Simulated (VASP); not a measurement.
# Ag (Pm-3m) in VASP: notebook

Ag is run at these levels: PBE; tasks: electric field gradients.

Everything below comes from runs of VASP 6.6.1. Logs are shortened: lines on timing, memory, paths and dates and some standing lists are left out, and cuts for length are marked.

## 1. The cell of the first run

The structure is cubic, space group Pm-3m (No. 221). Conventional cell: a = 2.751 Å, b = 2.751 Å, c = 2.751 Å, α = 90.00°, β = 90.00°, γ = 90.00°. Within 3.6 Å of Ag (site symmetry m-3m) lie 6 Ag at 2.75 Å.

## 2. Electric field gradients, PBE

The input, INCAR:

```
SYSTEM = Ag
PREC = Accurate
ENCUT = 520
EDIFF = 1E-8
ISMEAR = -1
SIGMA = 0.05
LREAL = .FALSE.
LASPH = .TRUE.
NELM = 60
ALGO = Normal
ISIF = 2
LWAVE = .FALSE.
LCHARG = .FALSE.
GGA = PE
LEFG = .TRUE.
NBANDS = 12
```

The input, KPOINTS:

```
regular mesh
0
G
  12 12 12
  0 0 0
```

The input, POSCAR:

```
Ag
1.0
    2.7514544664      0.0000000000      0.0000000000
    0.0000000000      2.7514544664      0.0000000000
    0.0000000000      0.0000000000      2.7514544664
Ag
1
Direct
    0.0000000000      0.0000000000      0.0000000000
```

Potentials or basis: VASP PAW PBE potentials, release 64 (Ag).

Command:

```bash
cat potpaw_PBE.64/Ag/POTCAR > POTCAR
mpirun -np 1 vasp_std > vasp.out
```

OUTCAR:

```text
SYSTEM = Ag
   PREC = Accurate
   ENCUT = 520
   EDIFF = 1E-8
   ISMEAR = -1
   LREAL = .FALSE.
   LASPH = .TRUE.
   NELM = 60
   ISIF = 2
   GGA = PE

 ion  position               nearest neighbor table
   1  0.000  0.000  0.000-

  LATTYP: Found a simple cubic cell.
 ALAT       =     2.7514544664

  Lattice vectors:

 A1 = (   2.7514544664,   0.0000000000,   0.0000000000)
 A2 = (   0.0000000000,   2.7514544664,   0.0000000000)
 A3 = (   0.0000000000,   0.0000000000,   2.7514544664)

Analysis of symmetry for initial positions (statically):
=====================================================================
 Subroutine PRICEL returns:
 Original cell was already a primitive cell.

 Routine SETGRP: Setting up the symmetry group for a
 simple cubic supercell.

 Subroutine GETGRP returns: Found 48 space group operations
 (whereof 48 operations were pure point group operations)
 out of a pool of 48 trial point group operations.

The static configuration has the point symmetry O_h .

Analysis of symmetry for dynamics (positions and initial velocities):
=====================================================================
 Subroutine PRICEL returns:
 Original cell was already a primitive cell.

 Routine SETGRP: Setting up the symmetry group for a
 simple cubic supercell.

 Subroutine GETGRP returns: Found 48 space group operations
 (whereof 48 operations were pure point group operations)
 out of a pool of 48 trial point group operations.

The dynamic configuration has the point symmetry O_h .

 Subroutine INISYM returns: Found 48 space group operations
 (whereof 48 operations are pure point group operations),
 and found     1 'primitive' translations

----------------------------------------------------------------------------------------

                                     Primitive cell

  volume of cell :      20.8299

  direct lattice vectors                    reciprocal lattice vectors
     2.751454466  0.000000000  0.000000000     0.363444139  0.000000000  0.000000000
     0.000000000  2.751454466  0.000000000     0.000000000  0.363444139  0.000000000
     0.000000000  0.000000000  2.751454466     0.000000000  0.000000000  0.363444139

  length of vectors
     2.751454466  2.751454466  2.751454466     0.363444139  0.363444139  0.363444139

  position of ions in fractional coordinates (direct lattice)
     0.000000000  0.000000000  0.000000000

  ion indices of the primitive-cell ions
   primitive index   ion index
                 1           1

----------------------------------------------------------------------------------------

 KPOINTS: regular mesh

Automatic generation of k-mesh.
 Grid dimensions read from file:
 generate k-points for:   12   12   12

 Generating k-lattice:

  Cartesian coordinates                     Fractional coordinates (reciprocal lattice)
     0.030287012  0.000000000  0.000000000     0.083333333  0.000000000  0.000000000
     0.000000000  0.030287012  0.000000000     0.000000000  0.083333333  0.000000000
     0.000000000  0.000000000  0.030287012     0.000000000  0.000000000  0.083333333

  Length of vectors
     0.030287012  0.030287012  0.030287012

  Shift w.r.t. Gamma in fractional coordinates (k-lattice)
     0.000000000  0.000000000  0.000000000

 Subroutine IBZKPT returns following result:
 ===========================================

 Found     84 irreducible k-points:

 Following reciprocal coordinates:
            Coordinates               Weight
  0.000000  0.000000  0.000000      1.000000
  0.083333  0.000000  0.000000      6.000000
  0.166667  0.000000  0.000000      6.000000
  0.250000  0.000000  0.000000      6.000000
  0.333333  0.000000  0.000000      6.000000
  0.416667  0.000000  0.000000      6.000000
[... 16 lines left out ...]
  0.333333  0.333333  0.000000     12.000000
  0.416667  0.333333  0.000000     24.000000
 [... further k-points ...]
   k-points           NKPTS =     84   k-points in BZ     NKDIM =     84   number of bands    NBANDS=     12
   number of dos      NEDOS =    301   number of ions     NIONS =      1
   total plane-waves  NPLWV =   8000
   dimension x,y,z NGX =    20 NGY =   20 NGZ =   20
   dimension x,y,z NGXF=    40 NGYF=   40 NGZF=   40
   ions per type =               1
   NGX,Y,Z   is equivalent  to a cutoff of  12.08, 12.08, 12.08 a.u.
   NGXF,Y,Z  is equivalent  to a cutoff of  24.17, 24.17, 24.17 a.u.
 SYSTEM =  Ag
   PREC   = accura    normal or accurate (medium, high low for compatibility)
   ISTART =      0    job   : 0-new  1-cont  2-samecut
   ICHARG =      2    charge: 1-file 2-atom 10-const
   ISPIN  =      1    spin polarized calculation?
   LNONCOLLINEAR =      F non collinear calculations
   LSORBIT =      F    spin-orbit coupling
   LASPH  =      T    aspherical Exc in radial PAW
   ENCUT  =  520.0 eV  38.22 Ry    6.18 a.u.   5.12  5.12  5.12*2*pi/ulx,y,z
   NELM   =     60;   NELMIN=  2; NELMDL= -5     # of ELM steps
   EDIFF  = 0.1E-07   stopping-criterion for ELM
   LREAL  =      F    real-space projection
   EDIFFG = 0.1E-06   stopping-criterion for IOM
   NSW    =      0    number of steps for IOM
   IBRION =     -1    ionic relax: 0-MD 1-quasi-New 2-CG
   NFREE  =      0    steps in history (QN), initial steepest desc. (CG)
   ISIF   =      2    stress and relaxation
   ISYM   =      2    0-nonsym 1-usesym 2-fastsym
   POTIM  = 0.5000    time-step for ionic-motion
   TEBEG  =    0.0;   TEEND  =   0.0 temperature during run
   PSTRESS=    0.0 pullay stress
   NELECT =      11.0000    total number of electrons
   NUPDOWN=      -1.0000    fix difference up-down
   EMIN   =  10.00;   EMAX   =-10.00  energy-range for DOS
   EFERMI =   0.00;   METHOD = LEGACY
   ISMEAR =    -1;   SIGMA  =   0.05  broadening in eV -4-tet -1-fermi 0-gaus
   EFERMI_NEDOS =   21; number of points for ismear=-14 and -15
   IALGO  =     38    algorithm
   IMIX   =      4    mixing-type and parameters
     AMIX     =   0.40;   BMIX     =  1.00
     AMIX_MAG =   1.60;   BMIX_MAG =  1.00
  volume/ion in A,a.u.               =      20.83       140.57
  Fermi-wavevector in a.u.,A,eV,Ry     =   1.323255  2.500589 23.823837  1.751003
  Thomas-Fermi vector in A             =   2.452876
   LORBIT       =      0    0 simple, 1 ext, 2 COOP (PROOUT), +10 PAW based schemes
   GGA     = PE    functional components
[... 5 lines left out ...]
 non-spin polarized calculation
  energy-cutoff  :      520.00
  volume of cell :       20.83
 maximum number of plane-waves:       587
   NGX = 11   NGY = 11   NGZ = 11

 number of electron      11.0000012 magnetization

 Free energy of the ion-electron system (eV)
  ---------------------------------------------------
  ext. energy  EPLUGINS =         0.00000000
  ---------------------------------------------------
  free energy    TOTEN  =        -2.38631500 eV

  energy without entropy =       -2.38306088  energy(sigma->0) =       -2.38468794

 E-fermi :   5.8875     XC(G=0): -10.9636

 val. band max:        5.8108975606   @ k =   0.4167   0.2500   0.0000
 cond. band min:       5.9555370802   @ k =   0.3333   0.3333   0.1667
 fundamental gap:      0.1446395196
 Fermi energy:         5.8874519114

 k-point     1 :       0.0000    0.0000    0.0000
  band No.  band energies     occupation
      1      -0.4503      2.00000
      2       0.2089      2.00000
      3       0.2089      2.00000
      4       3.0960      2.00000
      5       3.0960      2.00000
      6       3.0960      2.00000
      7      19.7904      0.00000
      8      19.7904      0.00000
      9      19.7904      0.00000
     10      24.8377      0.00000
     11      24.8377      0.00000
     12      25.2453      0.00000

 k-point     2 :       0.0833    0.0000    0.0000
  band No.  band energies     occupation
      1      -0.3021      2.00000
      2       0.2278      2.00000
      3       0.3141      2.00000
      4       3.0273      2.00000
      5       3.0273      2.00000
      6       3.1017      2.00000
      7      18.3582      0.00000
      8      20.0215      0.00000
      9      20.0215      0.00000
     10      24.7071      0.00000
     11      25.0535      0.00000
     12      26.6736      0.00000
[... 316 lines left out ...]
 k-point    24 :       0.4167    0.3333    0.0000
  band No.  band energies     occupation
      1       0.6599      2.00000
      2       0.8417      2.00000
      3       2.3392      2.00000
      4       2.5195      2.00000
      5       2.8419      2.00000
      6       6.6870      0.00000
      7      10.4157      0.00000
      8      15.2914      0.00000
      9      18.5085      0.00000
     10      25.7929      0.00000
     11      27.5452      0.00000
     12      28.2455      0.00000

 [... further k-points ...]

------------------------ aborting loop because EDIFF is reached ----------------------------------------

  FORCE on cell =-STRESS in cart. coord.  units (eV):
  Direction    XX          YY          ZZ          XY          YZ          ZX
  --------------------------------------------------------------------------------------
  -------------------------------------------------------------------------------------
  Total       -0.0140068     -0.0140068     -0.0140068     -0.0000000      0.0000000     -0.0000000
  in kB       -1.0773645     -1.0773645     -1.0773645     -0.0000000      0.0000000     -0.0000000
  external PRESSURE =      -1.0773645 kB  Pullay stress =       0.0000000 kB

 VOLUME and BASIS-vectors are now :
 -----------------------------------------------------------------------------
  energy-cutoff  :      520.00
  volume of cell :       20.83
      direct lattice vectors                 reciprocal lattice vectors
     2.751454466  0.000000000  0.000000000     0.363444139  0.000000000  0.000000000
     0.000000000  2.751454466  0.000000000     0.000000000  0.363444139  0.000000000
     0.000000000  0.000000000  2.751454466     0.000000000  0.000000000  0.363444139

 POSITION                                       TOTAL-FORCE (eV/Angst)
 -----------------------------------------------------------------------------------
      0.00000      0.00000      0.00000         0.000000      0.000000      0.000000
 -----------------------------------------------------------------------------------
    total drift:                                0.000000      0.000000      0.000000

  FREE ENERGIE OF THE ION-ELECTRON SYSTEM (eV)
  ---------------------------------------------------
  free  energy   TOTEN  =        -2.3863150042 eV

  energy  without entropy=       -2.3830608752  energy(sigma->0) =       -2.38468794

 Electric field gradients (V/A^2)
---------------------------------------------------------------------
 ion       V_xx      V_yy      V_zz      V_xy      V_xz      V_yz
---------------------------------------------------------------------
   1       0.000     0.000     0.000    -0.000     0.000    -0.000
---------------------------------------------------------------------

 Electric field gradients after diagonalization (V/A^2)
 (convention: |V_zz| > |V_xx| > |V_yy|)
----------------------------------------------------------------------
 ion       V_xx      V_yy      V_zz     asymmetry (V_yy - V_xx)/ V_zz
----------------------------------------------------------------------
   1       0.000     0.000     0.000      -0.183
----------------------------------------------------------------------

           NMR quadrupolar parameters

 Cq : quadrupolar parameter    Cq=e*Q*V_zz/h
 eta: asymmetry parameters     (V_yy - V_xx)/ V_zz
 Q  : nuclear electric quadrupole moment in mb (millibarn)
----------------------------------------------------------------------
 ion       Cq(MHz)       eta       Q (mb)
----------------------------------------------------------------------
   1       0.000      -0.183       1.000
----------------------------------------------------------------------
```

Run time: 9.2 s. Hardware: 1 thread of Intel Xeon 6975P-C (Granite Rapids), shared host; peak memory 0.13 GiB.

What came out:

```
Free energy : -2.3863 eV
Pressure    : -0.1 GPa
```

Caveat: without QUAD_EFG the Cq values of the log hold for a quadrupole moment of 1 mb, not for the nuclei.

## 3. Electric field gradients, PBE

The input, INCAR:

```
ALGO = Normal ; EDIFF = 1E-8
ENCUT = 520 ; GGA = PE
ISIF = 2 ; ISMEAR = -1
LASPH = True ; LCHARG = False
LEFG = True ; LREAL = False
LWAVE = False ; NBANDS = 12
NELM = 80 ; PREC = Accurate
SIGMA = 0.05
```

The input, KPOINTS:

```
k-points
0
Gamma
  12 12 12
```

POSCAR is that of step 2.

Potentials or basis: VASP PAW PBE potentials, release 64 (Ag).

Command:

```bash
cat potpaw_PBE.64/Ag/POTCAR > POTCAR
mpirun -np 1 vasp_std > vasp.out
```

OUTCAR:

```text
EDIFF = 1E-8
   ENCUT = 520
   GGA = PE
   ISIF = 2
   ISMEAR = -1
   LASPH = True
   LREAL = False
   NELM = 80
   PREC = Accurate

 ion  position               nearest neighbor table
   1  0.000  0.000  0.000-

  LATTYP: Found a simple cubic cell.
 ALAT       =     2.7514544664

  Lattice vectors:

 A1 = (   2.7514544664,   0.0000000000,   0.0000000000)
[... 565 lines left out ...]
 -----------------------------------------------------------------------------------
    total drift:                                0.000000      0.000000      0.000000

  FREE ENERGIE OF THE ION-ELECTRON SYSTEM (eV)
  ---------------------------------------------------
  free  energy   TOTEN  =        -2.3863150042 eV

  energy  without entropy=       -2.3830608752  energy(sigma->0) =       -2.38468794

 Electric field gradients (V/A^2)
---------------------------------------------------------------------
 ion       V_xx      V_yy      V_zz      V_xy      V_xz      V_yz
---------------------------------------------------------------------
   1       0.000     0.000     0.000    -0.000     0.000    -0.000
---------------------------------------------------------------------

 Electric field gradients after diagonalization (V/A^2)
 (convention: |V_zz| > |V_xx| > |V_yy|)
----------------------------------------------------------------------
 ion       V_xx      V_yy      V_zz     asymmetry (V_yy - V_xx)/ V_zz
----------------------------------------------------------------------
   1       0.000     0.000     0.000      -0.183
----------------------------------------------------------------------

           NMR quadrupolar parameters

 Cq : quadrupolar parameter    Cq=e*Q*V_zz/h
 eta: asymmetry parameters     (V_yy - V_xx)/ V_zz
 Q  : nuclear electric quadrupole moment in mb (millibarn)
----------------------------------------------------------------------
 ion       Cq(MHz)       eta       Q (mb)
----------------------------------------------------------------------
   1       0.000      -0.183       1.000
----------------------------------------------------------------------
```

OSZICAR:

```text
N       E                     dE             d eps       ncg     rms          rms(c)
DAV:   1     0.527281179418E+02    0.52728E+02   -0.53701E+03  2032   0.804E+02
DAV:   2    -0.173805461035E+01   -0.54466E+02   -0.51478E+02  2300   0.187E+02
DAV:   3    -0.257784915219E+01   -0.83979E+00   -0.83939E+00  2396   0.250E+01
DAV:   4    -0.258079024210E+01   -0.29411E-02   -0.29410E-02  2244   0.154E+00
DAV:   5    -0.258081961570E+01   -0.29374E-04   -0.29373E-04  2436   0.143E-01    0.378E+00
DAV:   6    -0.239380652350E+01    0.18701E+00   -0.77757E-01  2204   0.769E+00    0.259E+00
DAV:   7    -0.238854436694E+01    0.52622E-02   -0.51664E-03  2220   0.689E-01    0.150E+00
DAV:   8    -0.238629739018E+01    0.22470E-02   -0.85979E-04  2232   0.222E-01    0.516E-02
DAV:   9    -0.238630909056E+01   -0.11700E-04   -0.11605E-05  2288   0.252E-02    0.134E-02
DAV:  10    -0.238631529611E+01   -0.62056E-05   -0.52945E-06  2288   0.201E-02    0.236E-03
DAV:  11    -0.238631503794E+01    0.25817E-06   -0.13093E-07  2256   0.299E-03    0.690E-04
DAV:  12    -0.238631500298E+01    0.34962E-07   -0.93773E-09  2216   0.717E-04    0.614E-05
DAV:  13    -0.238631500422E+01   -0.12408E-08   -0.29480E-10  1176   0.140E-04
   1 F= -.23863150E+01 E0= -.23846879E+01  d E =-.325413E-02
```

It took 8.9 s on 1 thread of Intel Xeon 6975P-C (Granite Rapids), shared host; peak memory 0.13 GiB.

What came out:

```
Free energy : -2.3863 eV
Pressure    : -0.1 GPa
```

Caveat: without QUAD_EFG the Cq values of the log hold for a quadrupole moment of 1 mb, not for the nuclei.
